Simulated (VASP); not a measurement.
Runs of VASP 6.6.1 on Co. The structure is that of space group Fd-3m (No. 227), or close to it. The cells are those of the table. This isn't the form of Co at room conditions, which is hcp.

```csv
task,cell,k mesh,cutoff (eV),gap on the mesh (eV),pressure (GPa)
single point,"a = 3.432 Å, angles 60.0°, 2 atoms",13 × 13 × 13,520,none,-0.4
single point,"a = 3.432 Å, angles 60.0°, 2 atoms",18 × 18 × 18,520,none,-0.4
relaxation of cell and atoms,"relaxed from a = 3.484 Å, angles 60.0°, 2 atoms",11 × 11 × 11,600,none,0.0
single point,"a = 3.564 Å, angles 60.0°, 2 atoms",13 × 13 × 13,520,none,-12.9
single point,"a = 3.386 Å, angles 60.0°, 2 atoms",13 × 13 × 13,520,none,6.0
single point,"a = 3.432 Å, angles 60.0°, 2 atoms",11 × 11 × 11,520,none,(b)
single point,"a = 3.521 Å, angles 60.0°, 2 atoms",13 × 13 × 13,520,none,-9.6
single point,"a = 3.289 Å, angles 60.0°, 2 atoms",13 × 13 × 13,520,none,24.0
single point,"a = 3.338 Å, angles 60.0°, 2 atoms",13 × 13 × 13,520,none,(a)
single point,"a = 3.477 Å, angles 60.0°, 2 atoms",13 × 13 × 13,520,none,-5.5
```

Alike in all rows: level r2SCAN; potentials or basis VASP PAW PBE potentials, release 64 (Co); no spin polarisation; smearing fermi-dirac 0.1 eV.

**Question.** Fill in the values left out.

**Answer.** (a) 14.0; (b) -0.5.

Caveats: the PAW data sets were made with another functional, which shifts forces and pressure a little; the run has no spin polarisation; the cell stands under tension (at least some runs); the cell stands under pressure (at least some runs).

A gap of «none» marks levels without a gap at the run's occupations.

Wall-clock times with 2 atoms in the input: r2SCAN single point (9 runs), 54 s to 3.2 min each; r2SCAN cell relaxation, 2.4 min. They ran on one MPI rank of AMD EPYC 9R45 (Zen 5). Launch command: `mpirun -np 1 vasp_std > vasp.out`. This isn't a like-for-like benchmark. The hosts were shared with other jobs, which can slow a run.
